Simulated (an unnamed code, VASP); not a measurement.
Ba: VASP beside the unnamed code

```
Ba
1.0
     4.87982    0.00000    0.00000
     2.43991    3.45055    0.00000
     0.00000    0.00000   40.70332
Ba
7
Direct
  0.00000 0.00000 0.24720
  0.50000 0.00000 0.33028
  0.00000 0.00000 0.41521
  0.50000 0.00000 0.50000
  0.00000 0.00000 0.58479
  0.50000 0.00000 0.66972
  0.00000 0.00000 0.75280
```

Alike in both runs: functional PBEsol; k mesh 12 × 12 × 1; no spin polarisation.

The unnamed code relaxed the structure, and its values are those at the end. VASP's run is a single point on that final structure, the one shown.

|  | VASP | unnamed code |
| --- | --- | --- |
| version | VASP 6.6.1 | unnamed code |
| potentials or method | VASP PAW PBE potentials, release 64 (Ba_sv) | plane-wave PAW, scalar-relativistic |
| plane-wave cutoff (eV) | 400 | 420 |
| occupations | methfessel-paxton of order 1, width 0.1 eV | cold, width 0.1 eV |
| valence electrons in the cell | 70 | 70 |

VASP gave:

| Property | Result |
| --- | --- |
| rms of the force components (eV/Å) | 0.004 |
| work function, face that differs most (eV) | 2.44 |

**Question.** Estimate the unnamed code's values.

**Answer.** rms of the force components (eV/Å): 0.000; work function, face that differs most (eV): 2.44.

VASP's potentials were made for PBE, not for PBEsol, and the unnamed code warns of the same on its side.

Neither program's run includes spin-orbit coupling.

Cost of the runs:

- unnamed code: 118 s of wall time on 4 threads of an Arm Neoverse V1, started by `dft run input.yaml --threads 4 --pin off --max-ram 10240MiB --backend cpu --events-out ev --progress --plain --runs-dir out`.

Each run was timed once on a host shared with other jobs, which can slow it. The unnamed code's time covers its whole relaxation, of 4 steps. The unnamed code was a development build. These times show the scale of the cost.
